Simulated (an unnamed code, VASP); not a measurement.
**InAg2F5 in VASP and in the unnamed code**

File INCAR:

```
SYSTEM = InAg2F5
PREC = Accurate
ENCUT = 700
EDIFF = 1E-6
ISMEAR = 0
SIGMA = 0.1
LREAL = .False.
LASPH = .True.
NELM = 200
ALGO = Normal
ISIF = 2
LWAVE = .False.
LCHARG = .True.
ISPIN = 2
MAGMOM = 0 1 1 0 0 0 0 0
LORBIT = 11
LMAXMIX = 4
GGA = PE
LELF = .True.
LVHAR = .True.
NBANDS = 57
GGA_COMPAT = .False.
```

KPOINTS

```
regular mesh
0
Gamma
  6 6 4
  0 0 0
```

Contents of POSCAR:

```
InAg2F5
1.0
    4.5753812051      0.0000000000      0.0000000000
   -2.2876906025      3.9623963556      0.0000000000
    0.0000000000      0.0000000000      6.4964989496
In Ag F
1 2 5
Direct
    0.0000000000      0.0000000000      0.5000000000
    0.3333333333      0.6666666667      0.0000000000
    0.6666666667      0.3333333333      0.0000000000
    0.3333333333      0.6666666667      0.6857710567
    0.6666666667      0.3333333333      0.6857710567
    0.6666666667      0.3333333333      0.3142289433
    0.3333333333      0.6666666667      0.3142289433
    0.0000000000      0.0000000000      0.0000000000
```

Input for the unnamed code:

```yaml
crystal:
  lattice:
    - [4.5753812051, 0.0, 0.0]
    - [-2.2876906025, 3.9623963556, 0.0]
    - [0.0, 0.0, 6.4964989496]
  atoms:
    - { symbol: In, position: [0.0, 0.0, 0.5] }
    - { symbol: Ag, position: [0.3333333333, 0.6666666667, 0.0], spin: 1.0 }
    - { symbol: Ag, position: [0.6666666667, 0.3333333333, 0.0], spin: 1.0 }
    - { symbol: F, position: [0.3333333333, 0.6666666667, 0.6857710567] }
    - { symbol: F, position: [0.6666666667, 0.3333333333, 0.6857710567] }
    - { symbol: F, position: [0.6666666667, 0.3333333333, 0.3142289433] }
    - { symbol: F, position: [0.3333333333, 0.6666666667, 0.3142289433] }
    - { symbol: F, position: [0.0, 0.0, 0.0] }
basis:
  ecutwfc: 420
kpoints:
  mp_grid: { grid: [6, 6, 4] }
hamiltonian:
  xc: pbe
scf:
  occupations: { method: gaussian, width: 0.1 }
  lower_state_search: "off"
output:
  forces: true
  stress: true
  eigenvalues: true
  populations: true
magnetization:
  spin_polarized: true
```

Alike in both runs: task single point; functional PBE; k mesh 6 × 6 × 4; occupations gaussian, width 0.1 eV; collinear spin.

|  | VASP | unnamed code |
| --- | --- | --- |
| version | VASP 6.6.1 | unnamed code |
| potentials or method | VASP PAW PBE potentials, release 64 (In_d, Ag_sv_GW, F) | scalar-relativistic, plane waves, PAW |
| plane-wave cutoff (eV) | 700 | 420 |
| valence electrons in the cell | 86 | 86 |

The unnamed code gave:

```
gap on the k mesh at the Fermi level (eV)                     : none
pressure (GPa)                                                : -0.1
traceless stress, the component that is largest in VASP (GPa) : -0.30
rms of the force components (eV/Å)                            : 0.006
net moment per atom (μB)                                      : 0.00
```

Question: Which values does VASP return?

Answer: gap on the k mesh at the Fermi level (eV): none; pressure (GPa): -0.3; traceless stress, the component that is largest in VASP (GPa): 0.01; rms of the force components (eV/Å): 0.009; net moment per atom (μB): 0.00.

Atom by atom the forces differ by 0.015 eV/Å (rms over components). A gap of «none» marks a metal or a gap that the smearing closes. The unnamed code's warnings: seeded moment not kept.

Run times:

- unnamed code: 30 s of wall time on 1 thread of an AMD EPYC 7B13 (Zen 3), started by `dft run input.yaml --threads 1 --pin off --max-ram 2560MiB --backend cpu --events-out ev --progress --plain --runs-dir out`.

Each run was timed once on a shared host, so it is rough. A time includes anything else that the run computed. The unnamed code was a development build.
